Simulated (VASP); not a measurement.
Here is a VASP 6.6.1 calculation.

Contents of INCAR:

```
SYSTEM = La2SnO5
PREC = Accurate
ENCUT = 600
EDIFF = 1E-6
ISMEAR = 0
SIGMA = 0.15
LREAL = .FALSE.
LASPH = .TRUE.
NELM = 200
ALGO = Normal
ISIF = 2
LWAVE = .FALSE.
LCHARG = .FALSE.
GGA = PE
NBANDS = 43
GGA_COMPAT = .FALSE.
LMAXMIX = 6
```

Contents of KPOINTS:

```
Automatic mesh
0
G
  3 3 2
  0 0 0
```

The input POSCAR:

```
La2SnO5
1.0
    4.1488755520      0.0000000000      0.0000000000
    0.0000000000      4.1488755520      0.0000000000
    0.0000000000      0.0000000000      6.8170776193
La Sn O
2 1 5
Direct
    0.0000000000      0.0000000000      0.0000000000
    0.5000000000      0.5000000000      0.5000000000
    0.0000000000      0.0000000000      0.5000000000
    0.0000000000      0.5000000000      0.3082650579
    0.5000000000      0.0000000000      0.6917349421
    0.5000000000      0.0000000000      0.3082650579
    0.0000000000      0.5000000000      0.6917349421
    0.5000000000      0.5000000000      0.0000000000
```

Potentials or basis: VASP PAW PBE potentials, release 64 (La, Sn_d, O).

Launch:

```sh
$ cat potpaw_PBE.64/La/POTCAR potpaw_PBE.64/Sn_d/POTCAR potpaw_PBE.64/O/POTCAR > POTCAR
$ mpirun -np 1 vasp_std > vasp.out
```

(1) What does it give for the pressure?

(2) What does it give for the largest force?

(3) Estimate the band gap on the k mesh.

Results:

(1) -0.2 GPa.

(2) 0.012 eV/Å.

(3) zero (bands 33 and 34 overlap by 0.09 eV).

Caveat: the k points lie up to 0.50 Å⁻¹ apart; semilocal functionals underestimate gaps, and a narrow one can read as zero; spin-orbit coupling is left out, which moves the levels of the heavy elements.

The PBE single point behind this (8 atoms in its input) took 2.9 min of wall time on one MPI rank of Intel Xeon 8481C. The host was shared with other jobs.
